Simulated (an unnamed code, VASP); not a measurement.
CdSe: VASP beside the unnamed code

File POSCAR:

```
CdSe
1.0
    0.0000000000      3.0678017005      3.0678017005
    3.0678017005      0.0000000000      3.0678017005
    3.0678017005      3.0678017005      0.0000000000
Cd Se
1 1
Direct
    0.0000000000      0.0000000000      0.0000000000
    0.7500000000      0.7500000000      0.7500000000
```

INCAR.step1

```
SYSTEM = CdSe
PREC = Accurate ; ENCUT = 520
EDIFF = 1E-5 ; ISMEAR = 0
SIGMA = 0.01 ; LREAL = .False.
LASPH = .True. ; NELM = 80
ALGO = Normal ; ISIF = 2
LWAVE = .True. ; LCHARG = .False.
NBANDS = 16 ; GGA = PE
```

Contents of INCAR.step2:

```
SYSTEM = CdSe
PREC = Accurate ; ENCUT = 520
EDIFF = 1E-7 ; ISMEAR = 0
SIGMA = 0.01 ; LREAL = .False.
LASPH = .True. ; NELM = 80
ALGO = Normal ; ISIF = 2
LWAVE = .False. ; LCHARG = .False.
GGA = PE ; LHFCALC = .True.
AEXX = 0.25 ; PRECFOCK = Normal
NBANDS = 16 ; ISTART = 1
```

File KPOINTS:

```
regular mesh
0
Gamma
  6 6 6
  0 0 0
```

Input for the unnamed code:

```yaml
crystal:
  lattice:
    - [0.0, 3.0678017005, 3.0678017005]
    - [3.0678017005, 0.0, 3.0678017005]
    - [3.0678017005, 3.0678017005, 0.0]
  atoms:
    - { symbol: Cd, position: [0.0, 0.0, 0.0] }
    - { symbol: Se, position: [0.75, 0.75, 0.75] }
kpoints:
  mp_grid: { grid: [6, 6, 6] }
  band_path:
    path:
      - [0.0, 0.0, 0.0]
      - [-0.5, -0.5, 0.0]
      - [-0.375, -0.375, 0.25]
      - [-0.375, 0.0, 0.375]
      - [0.0, 0.0, 0.5]
      - [-0.5, -0.25, 0.25]
    npoints: 1
hamiltonian:
  xc: pbe0
scf:
  occupations: { method: fixed }
  n_extra_bands: 4
output:
  forces: true
  stress: true
  eigenvalues: true
  write_density: true
  write_potential: true
  elf: true
  volumetric_format: npy
```

Alike in both runs: task single point; functional PBE0; k mesh 6 × 6 × 6; no spin polarisation.

```csv
,VASP,unnamed code
version,VASP 6.6.1,unnamed code
potentials or method,"VASP PAW PBE potentials, release 64 (Cd, Se)","plane waves, PAW"
plane-wave cutoff (eV),520,420
occupations,"gaussian, width 0.01 eV",fixed
valence electrons in the cell,18,36
```

The unnamed code gave:

* gap on the k mesh at the Fermi level (eV): 2.08
* pressure (GPa): 0.1

**Question.** What did VASP give for the same quantities?

**Answer.** gap on the k mesh at the Fermi level (eV): 2.11; pressure (GPa): 0.2.

VASP's potentials hold 18 valence electrons a cell and the unnamed code's 36, so a difference there can come from the potentials and not from the codes. The unnamed code's warnings: stress exchange threshold loose, stress scf threshold loose.

Run times:

|  | VASP | unnamed code |
| --- | --- | --- |
| wall time | not given | 77 s |
| run on | 1 core | 2 threads |
| processor | virtual AMD Turin | AMD EPYC 7R13 (Zen 3) |
| GPUs | none | 1 NVIDIA H100 GPU |
| launch command | `mpirun -np 1 vasp_std > vasp.out` | not recorded |

Each run was timed once on a host shared with other jobs, which can slow it. A run may also have computed things that aren't shown. The unnamed code was a development build.
